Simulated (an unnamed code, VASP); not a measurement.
Ta2Si in VASP and in the unnamed code

INCAR

```
SYSTEM = Ta2Si
PREC = Accurate
ENCUT = 520
EDIFF = 1E-7
ISMEAR = 0
SIGMA = 0.1
LREAL = .FALSE.
LASPH = .TRUE.
NELM = 100
ALGO = Fast
ISIF = 2
LWAVE = .FALSE.
LCHARG = .FALSE.
GGA = PS
NBANDS = 35
```

Contents of KPOINTS:

```
regular mesh
0
G
  4 4 4
  0 0 0
```

POSCAR

```
Ta2Si
1.0
   -3.1352151937      3.0490344036      2.5335149993
    3.0934842448     -3.0435399949      2.4757331291
    3.1303686861      3.0386934872     -2.5267923988
Ta Si
4 2
Direct
    0.6550624683      0.8006492982      0.5160073376
    0.8287755016      0.3508092333      0.1609851986
    0.3803075488      0.1684540182      0.5109796438
    0.1759711353      0.6916033230      0.8411975825
    0.2697333859      0.2604811963     -0.0109546062
    0.7722034753      0.7847609141     -0.0022377297
```

Input for the unnamed code:

```yaml
crystal:
  lattice:
    - [-3.1352151937, 3.0490344036, 2.5335149993]
    - [3.0934842448, -3.0435399949, 2.4757331291]
    - [3.1303686861, 3.0386934872, -2.5267923988]
  atoms:
    - { symbol: Ta, position: [0.6550624683, 0.8006492982, 0.5160073376] }
    - { symbol: Ta, position: [0.8287755016, 0.3508092333, 0.1609851986] }
    - { symbol: Ta, position: [0.3803075488, 0.1684540182, 0.5109796438] }
    - { symbol: Ta, position: [0.1759711353, 0.691603323, 0.8411975825] }
    - { symbol: Si, position: [0.2697333859, 0.2604811963, -0.0109546062] }
    - { symbol: Si, position: [0.7722034753, 0.7847609141, -0.0022377297] }
basis:
  ecutwfc: 420
kpoints:
  mp_grid: { grid: [4, 4, 4] }
hamiltonian:
  xc: pbesol
scf:
  occupations: { method: gaussian, width: 0.1 }
output:
  forces: true
  stress: true
  eigenvalues: true
```

Change from the starting cell: kmesh displaced: [4, 4, 4] Gamma-centred.

Alike in both runs: task single point; functional PBEsol; k mesh 4 × 4 × 4; occupations gaussian, width 0.1 eV; no spin polarisation.

```csv
,VASP,unnamed code
version,VASP 6.6.1,unnamed code
potentials or method,"VASP PAW PBE potentials, release 64 (Ta_pv, Si)","scalar-relativistic, plane waves, PAW"
plane-wave cutoff (eV),520,420
valence electrons in the cell,52,60
```

VASP gave:

* gap on the k mesh at the Fermi level (eV): none
* pressure (GPa): 5.1
* traceless stress, the component that is largest in VASP (GPa): -4.26
* rms of the force components (eV/Å): 1.483

Task: Which values does the unnamed code return?

Result: gap on the k mesh at the Fermi level (eV): none; pressure (GPa): 4.8; traceless stress, the component that is largest in VASP (GPa): -4.27; rms of the force components (eV/Å): 1.477.

VASP's potentials were made for PBE, not for PBEsol. Atom by atom the forces differ by 0.008 eV/Å (rms over components). A gap of «none» marks a metal or a gap that the smearing closes. VASP's potentials hold 52 valence electrons a cell and the unnamed code's 60, so a difference there can come from the potentials and not from the codes.

The k mesh is coarse, so the values compare programs but aren't converged. Spin-orbit coupling is off throughout.

Time and hardware:

- unnamed code: 18 s of wall time on 1 thread of an Intel Xeon at 2.5 GHz (Skylake/Cascade Lake), started by `dft run input.yaml --threads 1 --pin off --max-ram 2560MiB --backend cpu --events-out ev --progress --plain --runs-dir out`.

Each run was timed once on a shared host, so it is rough. A run may also have computed things that aren't shown. The unnamed code was a development build.
